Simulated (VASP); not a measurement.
# In3GaAs4 (P-4m2) in VASP: further runs, part 3 of 3

VASP 6.6.1. The steps go on from the part before.

**4. Relaxation of cell and atoms, PBE**

This run uses another cell than the first one, of 23.82 Å³/atom.

File INCAR:

```
ALGO     = Normal         # electronic algorithm
EDIFF    = 1E-7           # SCF threshold, eV
EDIFFG   = -0.04          # ionic threshold
ENCUT    = 600            # plane-wave cutoff, eV
GGA      = PE             # functional
IBRION   = 2              # ionic algorithm
ISIF     = 3              # what is computed and relaxed
ISMEAR   = 0              # smearing method
LASPH    = T              # aspherical terms in the spheres
LCHARG   = F              # write CHGCAR
LREAL    = F              # projectors in reciprocal space
LWAVE    = F              # write WAVECAR
NELM     = 80             # most SCF steps
NSW      = 90             # ionic steps
PREC     = Accurate       # precision mode
SIGMA    = 0.1            # smearing width, eV
```

File KPOINTS:

```
k-points
0
Gamma
  4 4 2
```

File POSCAR:

```
In3GaAs4
1.0
    4.0690247400      0.0000000000      0.0000000000
    0.0000000000      4.0690247400      0.0000000000
    0.0000000000      0.0000000000     11.5089399600
In Ga As
3 1 4
Direct
    0.5000000000      0.5000000000      0.2500000000
    0.0000000000      0.0000000000      0.5000000000
    0.5000000000      0.5000000000      0.7500000000
    0.0000000000      0.0000000000      0.0000000000
    0.5000000000      0.0000000000      0.1250000000
    0.0000000000      0.5000000000      0.3750000000
    0.5000000000      0.0000000000      0.6250000000
    0.0000000000      0.5000000000      0.8750000000
```

Potentials or basis: VASP PAW PBE potentials, release 64 (In_d, Ga_d, As).

Started as:

```bash
$ cat potpaw_PBE.64/In_d/POTCAR potpaw_PBE.64/Ga_d/POTCAR potpaw_PBE.64/As/POTCAR > POTCAR
$ mpirun -np 1 vasp_std > vasp.out
```

OUTCAR:

```text
EDIFF = 1E-7
   EDIFFG = -0.04
   ENCUT = 600
   GGA = PE
   IBRION = 2
   ISIF = 3
   ISMEAR = 0
   LASPH = T
   LREAL = F
   NELM = 80
   NSW = 90
   PREC = Accurate

 ion  position               nearest neighbor table
   1  0.500  0.500  0.250-   5 2.49   6 2.49   5 2.49   6 2.49
   2  0.000  0.000  0.500-   6 2.49   7 2.49   6 2.49   7 2.49
   3  0.500  0.500  0.750-   7 2.49   8 2.49   7 2.49   8 2.49
   4  0.000  0.000  0.000-   5 2.49   8 2.49   8 2.49   5 2.49
   5  0.500  0.000  0.125-   1 2.49   4 2.49   1 2.49   4 2.49
   6  0.000  0.500  0.375-   1 2.49   2 2.49   2 2.49   1 2.49
   7  0.500  0.000  0.625-   2 2.49   3 2.49   3 2.49   2 2.49
   8  0.000  0.500  0.875-   3 2.49   4 2.49   4 2.49   3 2.49

  LATTYP: Found a simple tetragonal cell.
 ALAT       =     4.0690247400
 C/A-ratio  =     2.8284271282

  Lattice vectors:

 A1 = (   4.0690247400,   0.0000000000,   0.0000000000)
 A2 = (   0.0000000000,   4.0690247400,   0.0000000000)
 A3 = (   0.0000000000,   0.0000000000,  11.5089399600)

Analysis of symmetry for initial positions (statically):
=====================================================================
 Subroutine PRICEL returns:
 Original cell was already a primitive cell.

 Routine SETGRP: Setting up the symmetry group for a
 simple tetragonal supercell.

 Subroutine GETGRP returns: Found  8 space group operations
 (whereof  8 operations were pure point group operations)
 out of a pool of 16 trial point group operations.

The static configuration has the point symmetry D_2d.

Analysis of symmetry for dynamics (positions and initial velocities):
=====================================================================
 Subroutine PRICEL returns:
 Original cell was already a primitive cell.

 Routine SETGRP: Setting up the symmetry group for a
 simple tetragonal supercell.

 Subroutine GETGRP returns: Found  8 space group operations
 (whereof  8 operations were pure point group operations)
 out of a pool of 16 trial point group operations.

The dynamic configuration has the point symmetry D_2d.

 Subroutine INISYM returns: Found  8 space group operations
 (whereof  8 operations are pure point group operations),
 and found     1 'primitive' translations

----------------------------------------------------------------------------------------

                                     Primitive cell

  volume of cell :     190.5531

  direct lattice vectors                    reciprocal lattice vectors
     4.069024740  0.000000000  0.000000000     0.245759135  0.000000000  0.000000000
     0.000000000  4.069024740  0.000000000     0.000000000  0.245759135  0.000000000
     0.000000000  0.000000000 11.508939960     0.000000000  0.000000000  0.086888975

  length of vectors
     4.069024740  4.069024740 11.508939960     0.245759135  0.245759135  0.086888975

  position of ions in fractional coordinates (direct lattice)
     0.500000000  0.500000000  0.250000000
     0.000000000  0.000000000  0.500000000
     0.500000000  0.500000000  0.750000000
     0.000000000  0.000000000  0.000000000
     0.500000000  0.000000000  0.125000000
     0.000000000  0.500000000  0.375000000
     0.500000000  0.000000000  0.625000000
     0.000000000  0.500000000  0.875000000

  ion indices of the primitive-cell ions
   primitive index   ion index
                 1           1
                 2           2
                 3           3
                 4           4
                 5           5
                 6           6
                 7           7
                 8           8

----------------------------------------------------------------------------------------

 KPOINTS: k-points

Automatic generation of k-mesh.
 Grid dimensions read from file:
 generate k-points for:    4    4    2

 Generating k-lattice:

  Cartesian coordinates                     Fractional coordinates (reciprocal lattice)
     0.061439784  0.000000000  0.000000000     0.250000000  0.000000000  0.000000000
     0.000000000  0.061439784  0.000000000     0.000000000  0.250000000  0.000000000
     0.000000000  0.000000000  0.043444488     0.000000000  0.000000000  0.500000000

  Length of vectors
     0.061439784  0.061439784  0.043444488

  Shift w.r.t. Gamma in fractional coordinates (k-lattice)
     0.000000000  0.000000000  0.000000000

 Subroutine IBZKPT returns following result:
 ===========================================

 Found     12 irreducible k-points:

 Following reciprocal coordinates:
            Coordinates               Weight
  0.000000  0.000000  0.000000      1.000000
  0.250000  0.000000  0.000000      4.000000
  0.500000  0.000000  0.000000      2.000000
  0.250000  0.250000  0.000000      4.000000
  0.500000  0.250000  0.000000      4.000000
  0.500000  0.500000  0.000000      1.000000
  0.000000  0.000000  0.500000      1.000000
  0.250000  0.000000  0.500000      4.000000
  0.500000  0.000000  0.500000      2.000000
  0.250000  0.250000  0.500000      4.000000
  0.500000  0.250000  0.500000      4.000000
  0.500000  0.500000  0.500000      1.000000
   k-points           NKPTS =     12   k-points in BZ     NKDIM =     12   number of bands    NBANDS=     43
   number of dos      NEDOS =    301   number of ions     NIONS =      8
   total plane-waves  NPLWV = 124416
   dimension x,y,z NGX =    36 NGY =   36 NGZ =   96
   dimension x,y,z NGXF=    72 NGYF=   72 NGZF=  192
   ions per type =               3   1   4
   NGX,Y,Z   is equivalent  to a cutoff of  14.71, 14.71, 13.87 a.u.
   NGXF,Y,Z  is equivalent  to a cutoff of  29.42, 29.42, 27.73 a.u.
 SYSTEM =  unknown system
   PREC   = accura    normal or accurate (medium, high low for compatibility)
   ISTART =      0    job   : 0-new  1-cont  2-samecut
   ICHARG =      2    charge: 1-file 2-atom 10-const
   ISPIN  =      1    spin polarized calculation?
   LNONCOLLINEAR =      F non collinear calculations
   LSORBIT =      F    spin-orbit coupling
   LASPH  =      T    aspherical Exc in radial PAW
   ENCUT  =  600.0 eV  44.10 Ry    6.64 a.u.   8.13  8.13 22.99*2*pi/ulx,y,z
   NELM   =     80;   NELMIN=  2; NELMDL= -5     # of ELM steps
   EDIFF  = 0.1E-06   stopping-criterion for ELM
   LREAL  =      F    real-space projection
   EDIFFG = -.4E-01   stopping-criterion for IOM
   NSW    =     90    number of steps for IOM
   IBRION =      2    ionic relax: 0-MD 1-quasi-New 2-CG
   NFREE  =      1    steps in history (QN), initial steepest desc. (CG)
   ISIF   =      3    stress and relaxation
   ISYM   =      2    0-nonsym 1-usesym 2-fastsym
   POTIM  = 0.5000    time-step for ionic-motion
   TEBEG  =    0.0;   TEEND  =   0.0 temperature during run
   PSTRESS=    0.0 pullay stress
   NELECT =      72.0000    total number of electrons
   NUPDOWN=      -1.0000    fix difference up-down
   EMIN   =  10.00;   EMAX   =-10.00  energy-range for DOS
   EFERMI =   0.00;   METHOD = LEGACY
   ISMEAR =     0;   SIGMA  =   0.10  broadening in eV -4-tet -1-fermi 0-gaus
   EFERMI_NEDOS =   21; number of points for ismear=-14 and -15
   IALGO  =     38    algorithm
   IMIX   =      4    mixing-type and parameters
     AMIX     =   0.40;   BMIX     =  1.00
     AMIX_MAG =   1.60;   BMIX_MAG =  1.00
  volume/ion in A,a.u.               =      23.82       160.74
  Fermi-wavevector in a.u.,A,eV,Ry     =   1.183533  2.236553 19.058362  1.400750
  Thomas-Fermi vector in A             =   2.319765
   LORBIT       =      0    0 simple, 1 ext, 2 COOP (PROOUT), +10 PAW based schemes
   GGA     = PE    functional components
   LHFCALC =     F    Hartree Fock is set to
   AEXX    =    0.0000 exact exchange contribution
   IVDW    =     0    specifies the selected vdW correction
   LEPSILON=     F    determine dielectric tensor
   LRPA    =     F    only Hartree local field effects (RPA)
 conjugate gradient relaxation of ions
 non-spin polarized calculation
 Gauss-broadening in eV      SIGMA  =   0.10
  energy-cutoff  :      600.00
  volume of cell :      190.55
 maximum number of plane-waves:      6408
 NGX is ok and might be reduce to    36

--------------------------------------- Ionic step        1  -------------------------------------------

 number of electron      72.0000027 magnetization

 Free energy of the ion-electron system (eV)
  ---------------------------------------------------
  ext. energy  EPLUGINS =         0.00000000
  ---------------------------------------------------
  free energy    TOTEN  =       -29.63606098 eV

  energy without entropy =      -29.63599688  energy(sigma->0) =      -29.63602893

 E-fermi :   5.7293     XC(G=0):  -9.6520

 val. band max:        5.5072261955   @ k =   0.0000   0.0000   0.0000
 cond. band min:       5.9306759074   @ k =   0.0000   0.0000   0.0000
 fundamental gap:      0.4234497120
 Fermi energy:         5.7293135050

 k-point     1 :       0.0000    0.0000    0.0000
  band No.  band energies     occupation
      1      -9.5413      2.00000
      2      -9.4481      2.00000
      3      -9.4281      2.00000
      4      -9.3861      2.00000
      5      -9.3861      2.00000
      6      -9.3489      2.00000
[... 874 lines left out ...]
  energy  without entropy=      -31.1231278837  energy(sigma->0) =      -31.12553970

--------------------------------------- Ionic step        9  -------------------------------------------

 number of electron      72.0000007 magnetization

 Free energy of the ion-electron system (eV)
  ---------------------------------------------------
  ext. energy  EPLUGINS =         0.00000000
  ---------------------------------------------------
  free energy    TOTEN  =       -31.12878936 eV

  energy without entropy =      -31.12396419  energy(sigma->0) =      -31.12637677

 E-fermi :   3.7871     XC(G=0):  -8.9072

 val. band max:        3.7570421500   @ k =   0.0000   0.0000   0.0000
 cond. band min:       4.3495079130   @ k =   0.5000   0.0000   0.0000
 fundamental gap:      0.5924657630
 Fermi energy:         3.7871416118

 k-point     1 :       0.0000    0.0000    0.0000
  band No.  band energies     occupation
      1     -11.0160      2.00000
      2     -10.9823      2.00000
      3     -10.9823      2.00000
      4     -10.9635      2.00000
      5     -10.9133      2.00000
      6     -10.6493      2.00000
[... 576 lines left out ...]
  FREE ENERGIE OF THE ION-ELECTRON SYSTEM (eV)
  ---------------------------------------------------
  free  energy   TOTEN  =       -31.1287893574 eV

  energy  without entropy=      -31.1239641859  energy(sigma->0) =      -31.12637677

 reached required accuracy - stopping structural energy minimisation
```

It took 9.6 min on 1 thread of Intel Xeon 6975P-C (Granite Rapids), shared host; peak memory 0.42 GiB.

Results:

```yaml
Free_energy: -31.1288 eV
Relaxed_volume: 28.20 Å³/atom
Relaxed_cell: a = 4.328 Å, b = 4.328 Å, c = 12.043 Å, α = 90.00°, β = 90.00°, γ = 90.00°
Space_group_after_relaxing_to_0.1_Å: P-4m2 (No. 115)
Energy_gained_by_relaxing: 186.6 meV/atom
Ionic_steps: 9
Pressure_after_relaxing: 0.0 GPa
Largest_force_after_relaxing: 0.030 eV/Å
Band_gap_on_the_k_mesh: zero (filled and empty bands touch)
```

Forces on the atoms (eV/Å):
```
In   0.000  0.000  0.030
In   0.000  0.000  0.000
In   0.000  0.000 -0.030
Ga   0.000  0.000  0.000
As   0.000  0.000 -0.023
As   0.000  0.000 -0.030
As   0.000  0.000  0.030
As   0.000  0.000  0.023
```

Step by step:
```tsv
step	energy change (eV)	largest force (eV/Å)	pressure (GPa)	volume (Å³)
1	0.0000	1.6690	13.34	190.55
2	-1.0987	0.3030	-3.98	250.63
3	-1.4034	0.5151	-0.20	227.84
4	-1.4327	0.3690	-0.11	227.12
5	-1.4718	0.2251	0.23	224.94
6	-1.4851	0.1573	-0.15	226.54
7	-1.4879	0.1154	-0.41	227.68
8	-1.4919	0.0527	0.22	224.78
9	-1.4927	0.0300	0.03	225.63
```

Final structure:
```yaml
crystal:
  lattice:
    - [4.32848, 0.00000, 0.00000]
    - [0.00000, 4.32848, 0.00000]
    - [0.00000, 0.00000, 12.04263]
  atoms:
    - { symbol: In, position: [0.50000, 0.50000, 0.24132] }
    - { symbol: In, position: [0.00000, 0.00000, 0.50000] }
    - { symbol: In, position: [0.50000, 0.50000, 0.75868] }
    - { symbol: Ga, position: [0.00000, 0.00000, 0.00000] }
    - { symbol: As, position: [0.50000, 0.00000, 0.11146] }
    - { symbol: As, position: [0.00000, 0.50000, 0.37091] }
    - { symbol: As, position: [0.50000, 0.00000, 0.62909] }
    - { symbol: As, position: [0.00000, 0.50000, 0.88854] }
```

Caveat: the k points lie up to 0.36 Å⁻¹ apart in the final cell; the volume moved by over 15 % at a fixed basis, so the end points are rough; semilocal functionals underestimate gaps, and a narrow one can read as zero; spin-orbit coupling is left out, which moves the levels of the heavy elements.

**5. Single point, PBE**

This run uses another cell than the first one, of 28.08 Å³/atom.

File INCAR:

```
PREC = Accurate
ENCUT = 520
EDIFF = 1E-7
ISMEAR = 0
SIGMA = 0.1
LREAL = F
LASPH = T
NELM = 80
ALGO = Normal
ISIF = 2
LWAVE = F
LCHARG = T
GGA = PE
LELF = T
LVHAR = T
NBANDS = 46
```

File KPOINTS:

```
regular mesh
0
Gamma
  10 10 4
```

File POSCAR:

```
In3GaAs4
1.0
    4.2903589210      0.0000000000      0.0000000000
    0.0000000000      4.2903589210      0.0000000000
    0.0000000000      0.0000000000     12.2022170822
In Ga As
3 1 4
Direct
    0.5000000000      0.5000000000      0.2413304270
    0.0000000000      0.0000000000      0.5000000000
    0.5000000000      0.5000000000      0.7586695730
    0.0000000000      0.0000000000      0.0000000000
    0.5000000000      0.0000000000      0.1113138810
    0.0000000000      0.5000000000      0.3706208682
    0.5000000000      0.0000000000      0.6293791318
    0.0000000000      0.5000000000      0.8886861190
```

Started as:

```bash
$ cat potpaw_PBE.64/In_d/POTCAR potpaw_PBE.64/Ga_d/POTCAR potpaw_PBE.64/As/POTCAR > POTCAR
$ mpirun -np 1 vasp_std > vasp.out
```

It took 6 min on 1 thread of Intel Xeon 6975P-C (Granite Rapids), shared host; peak memory 0.68 GiB.

Results (log left out):

| Item | Value |
| --- | --- |
| Free energy | -31.3148 eV |
| Pressure | 0.1 GPa |
| Largest force | 0.014 eV/Å |
| Band gap on the k mesh | zero (filled and empty bands touch) |

Forces in eV/Å, atoms in the order of the input:
```
In   0.000  0.000  0.008
In   0.000  0.000  0.000
In   0.000  0.000 -0.008
Ga   0.000  0.000  0.000
As   0.000  0.000  0.014
As   0.000  0.000  0.002
As   0.000  0.000 -0.002
As   0.000  0.000 -0.014
```

Levels at points of the mesh, in eV from the Fermi level:
```
           k point  band 33  band 34  band 35  band 36  band 37  band 38  band 39  band 40
(0.00, 0.00, 0.00)    -1.27    -0.54    -0.15    -0.05    -0.05     1.51     1.59     2.19
(0.50, 0.00, 0.00)    -1.02    -0.94    -0.87    -0.86     0.54     0.84     2.16     2.64
(0.50, 0.50, 0.00)    -2.34    -2.28    -2.28    -2.20     1.54     1.54     1.79     1.94
(0.00, 0.00, 0.50)    -0.63    -0.63    -0.46    -0.46     1.20     1.36     1.77     1.77
(0.50, 0.00, 0.50)    -1.49    -0.92    -0.87    -0.87     1.23     1.77     1.81     1.90
(0.50, 0.50, 0.50)    -2.57    -2.51    -2.51    -2.49     2.40     2.40     2.48     2.48
```

Caveat: semilocal functionals underestimate gaps, and a narrow one can read as zero; spin-orbit coupling is left out, which moves the levels of the heavy elements.

**6. The runs side by side**

```tsv
task	cell	k mesh	cutoff (eV)	gap on the mesh (eV)	pressure (GPa)	largest force (eV/Å)
single point	a = 4.320, b = 4.320, c = 12.069 Å, 8 atoms, atomic positions A	4 × 4 × 2	520	none	0.1	0.01
single point	a = 4.069, b = 4.069, c = 11.509 Å, 8 atoms, atomic positions B	4 × 4 × 2	520	0.42	13.3	1.67
relaxation of cell and atoms	relaxed from a = 4.069, b = 4.069, c = 11.509 Å, 8 atoms, atomic positions B	4 × 4 × 2	600	none	0.0	0.03
single point	a = 4.290, b = 4.290, c = 12.202 Å, 8 atoms, atomic positions C	10 × 10 × 4	520	none	0.1	0.01
```

Alike in all rows: level PBE; potentials or basis VASP PAW PBE potentials, release 64 (In_d, Ga_d, As); no spin polarisation; smearing gaussian 0.1 eV.

Caveats: some runs use coarse meshes; semilocal functionals underestimate gaps, and a narrow one can read as zero; spin-orbit coupling is left out, which moves the levels of the heavy elements; the cell stands under pressure (at least some runs); forces of over 1 eV/Å act on the atoms, so gaps and moduli don't describe the material at rest (at least some runs); the volume moved by over 15 % at a fixed basis, so the end points are rough (at least some runs).

Total energies depend on the potentials used, so only differences within one code and one set of settings carry meaning.

The gap in the log of VASP goes by the Fermi energy; the results here count the filled bands.